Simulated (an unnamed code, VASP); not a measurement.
**K in VASP and in the unnamed code**

```
K
1.0
     4.52734    0.00000    0.00000
    -2.26367    3.92079    0.00000
     0.00000    0.00000    7.39315
K
2
Direct
  0.33333 0.66667 0.25000
  0.66667 0.33333 0.75000
```

Alike in both runs: task single point; functional PBEsol; k mesh 9 × 9 × 5; occupations fermi-dirac, width 0.1 eV; no spin polarisation.

|  | VASP | unnamed code |
| --- | --- | --- |
| version | VASP 6.6.1 | unnamed code |
| potentials or method | VASP PAW PBE potentials, release 64 (K_sv) | plane waves (420 eV) with PAW, scalar-relativistic |
| plane-wave cutoff (eV) | 520 | 420 |
| valence electrons in the cell | 18 | 18 |

The unnamed code gave:

- pressure (GPa): 0.4
- traceless stress, the component that is largest in VASP (GPa): 0.05

**Question.** Estimate VASP's values.

**Answer.** Pressure (GPa): 0.3; traceless stress, the component that is largest in VASP (GPa): 0.05.

VASP's potentials were made for PBE, not for PBEsol, and the unnamed code warns of the same on its side.

Run times:

- unnamed code: 2.7 s of wall time on 2 threads of an Arm Neoverse V1.

Each run was timed once on a shared host, so it is rough. A run may also have computed things that aren't shown. The unnamed code was a development build.
